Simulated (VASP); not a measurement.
# BaB5 (P6/mmm) in VASP: a series of runs

The runs below take BaB5 through single point, relaxation of cell and atoms, with PBE.

Program: VASP 6.6.1. These are calculated values, not measurements. Logs are shortened: lines on timing, memory, paths and dates and some standing lists are left out, and cuts for length are marked.

## 1. The cell of the first run

The structure is hexagonal, space group P6/mmm (No. 191). Conventional cell: a = 4.964 Å, b = 4.964 Å, c = 2.936 Å, α = 90.00°, β = 90.00°, γ = 120.00°. Ba (site symmetry 6/mmm) has 18 B at 2.87 to 2.88 Å and 2 Ba at 2.94 Å within 3.8 Å. B (site symmetry -6m2) has 6 B at 2.05 Å within 2.7 Å. B (site symmetry mmm) has 8 B at 2.05 to 2.48 Å within 2.7 Å.

The cell was generated, and may not be a known phase.

## 2. Single point, PBE

INCAR

```
  PREC = Accurate
  ENCUT = 500
  EDIFF = 1E-6
  ISMEAR = 0
  SIGMA = 0.1
  LREAL = False
  LASPH = True
  NELM = 120
  ALGO = Normal
  ISIF = 2
  LWAVE = False
  LCHARG = False
  GGA = PE
  NBANDS = 22
  GGA_COMPAT = False
```

KPOINTS

```
Automatic mesh
0
Gamma
  6 6 6
```

POSCAR

```
BaB5
1.0
    4.9637215836      0.0000000000      0.0000000000
   -2.4818607918      4.2987089887      0.0000000000
    0.0000000000      0.0000000000      2.9358551923
Ba B
1 5
Direct
    0.0000000000      0.0000000000      0.0000000000
    0.3333333333      0.6666666667      0.0000000000
    0.6666666667      0.3333333333      0.0000000000
    0.5000000000      0.0000000000      0.5000000000
    0.5000000000      0.5000000000      0.5000000000
    0.0000000000      0.5000000000      0.5000000000
```

Potentials or basis: VASP PAW PBE potentials, release 64 (Ba_sv, B).

The run is started by

```bash
$ cat potpaw_PBE.64/Ba_sv/POTCAR potpaw_PBE.64/B/POTCAR > POTCAR
$ mpirun -np 1 vasp_std > vasp.out
```

OUTCAR:

```text
PREC = Accurate
   ENCUT = 500
   EDIFF = 1E-6
   ISMEAR = 0
   LREAL = False
   LASPH = True
   NELM = 120
   ISIF = 2
   GGA = PE

 ion  position               nearest neighbor table
   1  0.000  0.000  0.000-   2 2.87   3 2.87   2 2.87   3 2.87   3 2.87   2 2.87   5 2.88   6 2.88
                             5 2.88   6 2.88   6 2.88   6 2.88   5 2.88   5 2.88   4 2.88   4 2.88
   2  0.333  0.667  0.000-   4 2.05   4 2.05   6 2.05   6 2.05   5 2.05   5 2.05   1 2.87   1 2.87
                             1 2.87
   3  0.667  0.333  0.000-   4 2.05   4 2.05   6 2.05   6 2.05   5 2.05   5 2.05   1 2.87   1 2.87
                             1 2.87
   4  0.500  0.000  0.500-   2 2.05   3 2.05   2 2.05   3 2.05   1 2.88   1 2.88   1 2.88   1 2.88

   5  0.500  0.500  0.500-   2 2.05   3 2.05   2 2.05   3 2.05   1 2.88   1 2.88   1 2.88   1 2.88

   6  0.000  0.500  0.500-   2 2.05   3 2.05   2 2.05   3 2.05   1 2.88   1 2.88   1 2.88   1 2.88

  LATTYP: Found a hexagonal cell.
 ALAT       =     4.9637215836
 C/A-ratio  =     0.5914625031

  Lattice vectors:

 A1 = (   4.9637215836,   0.0000000000,   0.0000000000)
 A2 = (  -2.4818607918,   4.2987089887,   0.0000000000)
 A3 = (   0.0000000000,   0.0000000000,   2.9358551923)

Analysis of symmetry for initial positions (statically):
=====================================================================
 Subroutine PRICEL returns:
 Original cell was already a primitive cell.

 Routine SETGRP: Setting up the symmetry group for a
 hexagonal supercell.

 Subroutine GETGRP returns: Found 24 space group operations
 (whereof 24 operations were pure point group operations)
 out of a pool of 24 trial point group operations.

The static configuration has the point symmetry D_6h.

Analysis of symmetry for dynamics (positions and initial velocities):
=====================================================================
 Subroutine PRICEL returns:
 Original cell was already a primitive cell.

 Routine SETGRP: Setting up the symmetry group for a
 hexagonal supercell.

 Subroutine GETGRP returns: Found 24 space group operations
 (whereof 24 operations were pure point group operations)
 out of a pool of 24 trial point group operations.

The dynamic configuration has the point symmetry D_6h.

 Subroutine INISYM returns: Found 24 space group operations
 (whereof 24 operations are pure point group operations),
 and found     1 'primitive' translations

----------------------------------------------------------------------------------------

                                     Primitive cell

  volume of cell :      62.6441

  direct lattice vectors                    reciprocal lattice vectors
     4.963721584  0.000000000  0.000000000     0.201461743  0.116313991  0.000000000
    -2.481860792  4.298708989  0.000000000     0.000000000  0.232627983  0.000000000
     0.000000000  0.000000000  2.935855192     0.000000000  0.000000000  0.340616255

  length of vectors
     4.963721584  4.963721584  2.935855192     0.232627983  0.232627983  0.340616255

  position of ions in fractional coordinates (direct lattice)
     0.000000000  0.000000000  0.000000000
     0.333333333  0.666666667  0.000000000
     0.666666667  0.333333333  0.000000000
     0.500000000  0.000000000  0.500000000
     0.500000000  0.500000000  0.500000000
     0.000000000  0.500000000  0.500000000

  ion indices of the primitive-cell ions
   primitive index   ion index
                 1           1
                 2           2
                 3           3
                 4           4
                 5           5
                 6           6

----------------------------------------------------------------------------------------

 KPOINTS: Automatic mesh

Automatic generation of k-mesh.
 Grid dimensions read from file:
 generate k-points for:    6    6    6

 Generating k-lattice:

  Cartesian coordinates                     Fractional coordinates (reciprocal lattice)
     0.033576957  0.019385665  0.000000000     0.166666667  0.000000000  0.000000000
     0.000000000  0.038771330  0.000000000     0.000000000  0.166666667  0.000000000
     0.000000000  0.000000000  0.056769376     0.000000000  0.000000000  0.166666667

  Length of vectors
     0.038771330  0.038771330  0.056769376

  Shift w.r.t. Gamma in fractional coordinates (k-lattice)
     0.000000000  0.000000000  0.000000000

 Subroutine IBZKPT returns following result:
 ===========================================

 Found     28 irreducible k-points:

 Following reciprocal coordinates:
            Coordinates               Weight
  0.000000  0.000000  0.000000      1.000000
  0.166667  0.000000  0.000000      6.000000
  0.333333  0.000000  0.000000      6.000000
  0.500000  0.000000  0.000000      3.000000
  0.166667  0.166667  0.000000      6.000000
  0.333333  0.166667  0.000000     12.000000
[... 16 lines left out ...]
  0.166667  0.000000  0.500000      6.000000
  0.333333  0.000000  0.500000      6.000000
 [... further k-points ...]
   k-points           NKPTS =     28   k-points in BZ     NKDIM =     28   number of bands    NBANDS=     22
   number of dos      NEDOS =    301   number of ions     NIONS =      6
   total plane-waves  NPLWV =  31104
   dimension x,y,z NGX =    36 NGY =   36 NGZ =   24
   dimension x,y,z NGXF=    72 NGYF=   72 NGZF=   48
   ions per type =               1   5
   NGX,Y,Z   is equivalent  to a cutoff of  12.06, 12.06, 13.59 a.u.
   NGXF,Y,Z  is equivalent  to a cutoff of  24.11, 24.11, 27.18 a.u.
 SYSTEM =  unknown system
   PREC   = accura    normal or accurate (medium, high low for compatibility)
   ISTART =      0    job   : 0-new  1-cont  2-samecut
   ICHARG =      2    charge: 1-file 2-atom 10-const
   ISPIN  =      1    spin polarized calculation?
   LNONCOLLINEAR =      F non collinear calculations
   LSORBIT =      F    spin-orbit coupling
   LASPH  =      T    aspherical Exc in radial PAW
   ENCUT  =  500.0 eV  36.75 Ry    6.06 a.u.   9.05  9.05  5.35*2*pi/ulx,y,z
   NELM   =    120;   NELMIN=  2; NELMDL= -5     # of ELM steps
   EDIFF  = 0.1E-05   stopping-criterion for ELM
   LREAL  =      F    real-space projection
   EDIFFG = 0.1E-04   stopping-criterion for IOM
   NSW    =      0    number of steps for IOM
   IBRION =     -1    ionic relax: 0-MD 1-quasi-New 2-CG
   NFREE  =      0    steps in history (QN), initial steepest desc. (CG)
   ISIF   =      2    stress and relaxation
   ISYM   =      2    0-nonsym 1-usesym 2-fastsym
   POTIM  = 0.5000    time-step for ionic-motion
   TEBEG  =    0.0;   TEEND  =   0.0 temperature during run
   PSTRESS=    0.0 pullay stress
   NELECT =      25.0000    total number of electrons
   NUPDOWN=      -1.0000    fix difference up-down
   EMIN   =  10.00;   EMAX   =-10.00  energy-range for DOS
   EFERMI =   0.00;   METHOD = LEGACY
   ISMEAR =     0;   SIGMA  =   0.10  broadening in eV -4-tet -1-fermi 0-gaus
   EFERMI_NEDOS =   21; number of points for ismear=-14 and -15
   IALGO  =     38    algorithm
   IMIX   =      4    mixing-type and parameters
     AMIX     =   0.40;   BMIX     =  1.00
     AMIX_MAG =   1.60;   BMIX_MAG =  1.00
  volume/ion in A,a.u.               =      10.44        70.46
  Fermi-wavevector in a.u.,A,eV,Ry     =   1.205299  2.277685 19.765806  1.452746
  Thomas-Fermi vector in A             =   2.340999
   LORBIT       =      0    0 simple, 1 ext, 2 COOP (PROOUT), +10 PAW based schemes
   GGA     = PE    functional components
   LHFCALC =     F    Hartree Fock is set to
   AEXX    =    0.0000 exact exchange contribution
   IVDW    =     0    specifies the selected vdW correction
   LEPSILON=     F    determine dielectric tensor
   LRPA    =     F    only Hartree local field effects (RPA)
 non-spin polarized calculation
 Gauss-broadening in eV      SIGMA  =   0.10
  energy-cutoff  :      500.00
  volume of cell :       62.64
 maximum number of plane-waves:      1608
   NGX = 19   NGY = 19   NGZ = 11

 number of electron      25.0000001 magnetization

 Free energy of the ion-electron system (eV)
  ---------------------------------------------------
  ext. energy  EPLUGINS =         0.00000000
  ---------------------------------------------------
  free energy    TOTEN  =       -28.14149934 eV

  energy without entropy =      -28.12827848  energy(sigma->0) =      -28.13488891

 E-fermi :   6.2513     XC(G=0): -11.6370

 val. band max:        6.2484526821   @ k =   0.3333   0.1667   0.3333
 cond. band min:       6.3189083837   @ k =   0.5000   0.0000   0.0000
 fundamental gap:      0.0704557016
 Fermi energy:         6.2512546489

 k-point     1 :       0.0000    0.0000    0.0000
  band No.  band energies     occupation
      1     -21.4642      2.00000
      2      -7.2587      2.00000
      3      -7.2587      2.00000
      4      -6.6821      2.00000
      5      -3.8285      2.00000
      6      -2.5888      2.00000
[... 14 lines left out ...]
     21      13.5481      0.00000
     22      13.8074      0.00000

 k-point     2 :       0.1667    0.0000    0.0000
  band No.  band energies     occupation
      1     -21.4577      2.00000
      2      -7.9542      2.00000
      3      -7.3331      2.00000
      4      -5.7990      2.00000
      5      -3.8135      2.00000
      6      -3.3840      2.00000
[... 14 lines left out ...]
     21      13.8049      0.00000
     22      13.8711      0.00000

 k-point     3 :       0.3333    0.0000    0.0000
  band No.  band energies     occupation
      1     -21.4445      2.00000
      2      -8.5473      2.00000
      3      -7.4701      2.00000
      4      -5.0873      2.00000
      5      -3.7833      2.00000
      6      -3.5652      2.00000
[... 14 lines left out ...]
     21      13.4710      0.00000
     22      13.5904      0.00000

 k-point     4 :       0.5000    0.0000    0.0000
  band No.  band energies     occupation
      1     -21.4379      2.00000
      2      -8.7547      2.00000
      3      -7.5336      2.00000
      4      -5.0852      2.00000
      5      -3.7680      2.00000
      6      -3.0889      2.00000
[... 14 lines left out ...]
     21      13.5918      0.00000
     22      14.0334      0.00000

 k-point     5 :       0.1667    0.1667    0.0000
  band No.  band energies     occupation
      1     -21.4478      2.00000
      2      -8.3734      2.00000
      3      -7.5643      2.00000
      4      -4.9354      2.00000
      5      -3.8209      2.00000
      6      -3.7909      2.00000
[... 14 lines left out ...]
     21      13.4781      0.00000
     22      14.0572      0.00000

 k-point     6 :       0.3333    0.1667    0.0000
  band No.  band energies     occupation
      1     -21.4379      2.00000
      2      -8.6219      2.00000
      3      -7.8421      2.00000
      4      -4.4620      2.00000
      5      -3.7681      2.00000
      6      -3.4596      2.00000
[... 14 lines left out ...]
     21      13.4429      0.00000
     22      14.4575      0.00000

 k-point     7 :       0.3333    0.3333    0.0000
  band No.  band energies     occupation
      1     -21.4346      2.00000
      2      -8.3650      2.00000
      3      -8.3650      2.00000
      4      -3.7605      2.00000
      5      -3.5811      2.00000
      6      -3.5811      2.00000
[... 324 lines left out ...]
      6      -2.8984      2.00000
[... 14 lines left out ...]
     21      12.9004      0.00000
     22      13.6759      0.00000

 k-point    21 :       0.3333    0.3333    0.3333
  band No.  band energies     occupation
      1     -20.6233      2.00000
      2      -8.2473      2.00000
      3      -7.1672      2.00000
      4      -7.1672      2.00000
      5      -2.9491      2.00000
      6      -2.9491      2.00000
[... 14 lines left out ...]
     21      12.7789      0.00000
     22      12.9119      0.00000

 k-point    22 :       0.0000    0.0000    0.5000
  band No.  band energies     occupation
      1     -20.3175      2.00000
      2      -9.5380      2.00000
      3      -5.9163      2.00000
      4      -5.9163      2.00000
      5      -3.0398      2.00000
      6      -3.0382      2.00000
[... 14 lines left out ...]
     21      15.0271      0.00000
     22      15.0271      0.00000

 k-point    23 :       0.1667    0.0000    0.5000
  band No.  band energies     occupation
      1     -20.3123      2.00000
      2      -9.5002      2.00000
      3      -6.1871      2.00000
      4      -5.9704      2.00000
      5      -3.1589      2.00000
      6      -2.5663      2.00000
[... 14 lines left out ...]
     21      14.6710      0.00000
     22      15.3232      0.00000

 k-point    24 :       0.3333    0.0000    0.5000
  band No.  band energies     occupation
      1     -20.3018      2.00000
      2      -9.4215      2.00000
      3      -6.5965      2.00000
      4      -6.0730      2.00000
      5      -3.3575      2.00000
      6      -1.7110      2.00000
[... 14 lines left out ...]
     21      13.5016      0.00000
     22      14.4707      0.00000

 [... further k-points ...]

------------------------ aborting loop because EDIFF is reached ----------------------------------------

  FORCE on cell =-STRESS in cart. coord.  units (eV):
  Direction    XX          YY          ZZ          XY          YZ          ZX
  --------------------------------------------------------------------------------------
  -------------------------------------------------------------------------------------
  Total        1.1623152      1.1623152      2.2097193      0.0000000     -0.0000000      0.0000000
  in kB       29.7272267     29.7272267     56.5155026      0.0000000     -0.0000000      0.0000000
  external PRESSURE =      38.6566520 kB  Pullay stress =       0.0000000 kB

 VOLUME and BASIS-vectors are now :
 -----------------------------------------------------------------------------
  energy-cutoff  :      500.00
  volume of cell :       62.64
      direct lattice vectors                 reciprocal lattice vectors
     4.963721584  0.000000000  0.000000000     0.201461743  0.116313991  0.000000000
    -2.481860792  4.298708989  0.000000000     0.000000000  0.232627983  0.000000000
     0.000000000  0.000000000  2.935855192     0.000000000  0.000000000  0.340616255

 POSITION                                       TOTAL-FORCE (eV/Angst)
 -----------------------------------------------------------------------------------
      0.00000      0.00000      0.00000        -0.000000      0.000000      0.000000
     -0.00000      2.86581      0.00000         0.000000     -0.000000      0.000000
      2.48186      1.43290      0.00000        -0.000000      0.000000     -0.000000
      2.48186      0.00000      1.46793        -0.000000      0.000000      0.000000
      1.24093      2.14935      1.46793        -0.000000      0.000000      0.000000
     -1.24093      2.14935      1.46793        -0.000000      0.000000      0.000000
 -----------------------------------------------------------------------------------
    total drift:                                0.000000      0.000000      0.000000

  FREE ENERGIE OF THE ION-ELECTRON SYSTEM (eV)
  ---------------------------------------------------
  free  energy   TOTEN  =       -28.1414993365 eV

  energy  without entropy=      -28.1282784810  energy(sigma->0) =      -28.13488891
```

It took 35 s on 1 thread of Intel Xeon 8481C, shared host; peak memory 0.19 GiB.

What came out:

```yaml
Free_energy: -28.1415 eV
Pressure: 3.9 GPa
Band_gap_on_the_k_mesh: zero (an odd number of electrons rules out a gap without spin polarisation)
```

Stress tensor (GPa, compression positive):
```
2.97 0.00 0.00
0.00 2.97 0.00
0.00 0.00 5.65
```

Levels at points of the mesh, in eV from the Fermi level:
| k point | band 9 | band 10 | band 11 | band 12 | band 13 | band 14 | band 15 | band 16 |
| --- | --- | --- | --- | --- | --- | --- | --- | --- |
| (0.00, 0.00, 0.00) | -1.82 | -1.78 | -1.78 | 0.27 | 3.06 | 3.70 | 3.70 | 4.16 |
| (0.50, 0.00, 0.00) | -2.89 | -1.97 | -1.44 | -0.28 | 0.07 | 1.29 | 1.73 | 3.26 |
| (0.00, 0.00, 0.50) | -5.21 | -3.87 | -3.87 | -3.60 | -3.07 | -3.07 | 2.84 | 2.84 |
| (0.50, 0.00, 0.50) | -5.11 | -3.82 | -1.99 | -1.09 | 0.30 | 1.07 | 1.08 | 1.25 |

Caveat: the cell stands under pressure; spin-orbit coupling is left out, which moves the levels of the heavy elements; an odd number of electrons without spin polarisation forces a metal; a magnetic or distorted state may lie lower.

## 3. Relaxation of cell and atoms, PBE

This run uses another cell than the first one, of 13.26 Å³/atom.

INCAR

```
PREC = Accurate ; ENCUT = 500
EDIFF = 1E-7 ; ISMEAR = 0
SIGMA = 0.1 ; LREAL = F
LASPH = T ; NELM = 120
ALGO = Normal ; ISIF = 3
LWAVE = F ; LCHARG = F
GGA = PE ; IBRION = 2
NSW = 90 ; EDIFFG = -0.04
GGA_COMPAT = F ; NELMIN = 4
```

KPOINTS

```
Automatic mesh
0
Gamma
  6 6 4
```

POSCAR

```
BaB5
1.0
    4.7916456100      0.0000000000      0.0000000000
   -2.3958228100      4.1496868300      0.0000000000
    0.0000000000      0.0000000000      3.9998692100
Ba B
1 5
Direct
    0.0000000000      0.0000000000      0.0000000000
    0.3333333300      0.6666666700      0.0000000000
    0.6666666700      0.3333333300      0.0000000000
    0.5000000000      0.0000000000      0.5000000000
    0.5000000000      0.5000000000      0.5000000000
    0.0000000000      0.5000000000      0.5000000000
```

Potentials or basis: VASP PAW PBE potentials, release 64 (Ba_sv, B).

The run is started by

```bash
$ cat potpaw_PBE.64/Ba_sv/POTCAR potpaw_PBE.64/B/POTCAR > POTCAR
$ mpirun -np 1 vasp_std > vasp.out
```

Wall time 3.9 min (1 thread of Intel Xeon (Emerald Rapids), shared host); peak memory 0.22 GiB.

It converged, with:

* Free energy: -28.1484 eV
* Relaxed volume: 10.68 Å³/atom
* Relaxed cell: a = 5.021 Å, b = 5.021 Å, c = 2.936 Å, α = 90.00°, β = 90.00°, γ = 120.00°
* Space group after relaxing (to 0.1 Å): P6/mmm (No. 191)
* Pressure after relaxing: -0.2 GPa
* Band gap on the k mesh: zero (an odd number of electrons rules out a gap without spin polarisation)

Stress tensor (GPa, compression positive):
```
-0.35  0.00  0.00
 0.00 -0.35  0.00
 0.00  0.00  0.23
```

Final structure:
```
Ba B
1.0
     5.02094    0.00000    0.00000
    -2.51047    4.34826    0.00000
     0.00000    0.00000    2.93576
Ba B
1 5
Cartesian
  0.0000 0.0000 0.0000
  0.0000 2.8988 0.0000
  2.5105 1.4494 0.0000
  2.5105 0.0000 1.4679
  1.2552 2.1741 1.4679
  -1.2552 2.1741 1.4679
```

Levels at points of the mesh, in eV from the Fermi level:
```
           k point  band 8  band 9  band 10  band 11  band 12  band 13  band 14  band 15  band 16
(0.00, 0.00, 0.00)   -7.61   -1.81    -1.81    -1.61     0.48     3.14     3.80     3.80     4.09
(0.50, 0.00, 0.00)   -5.49   -2.80    -2.00    -1.21    -0.20     0.24     1.36     1.72     3.57
(0.00, 0.00, 0.50)   -5.03   -5.03    -3.66    -3.66    -3.58    -3.03    -3.03     2.76     2.76
(0.50, 0.00, 0.50)   -6.56   -4.94    -3.76    -1.93    -1.05     0.32     1.15     1.16     1.21
```

Caveat: the k points lie up to 0.54 Å⁻¹ apart in the final cell, too coarse for converged energies and pressures of a metal; the volume moved by over 15 % at a fixed basis, so the end points are rough; spin-orbit coupling is left out, which moves the levels of the heavy elements; an odd number of electrons without spin polarisation forces a metal; a magnetic or distorted state may lie lower.

The gap in the log of VASP goes by the Fermi energy; the results here count the filled bands.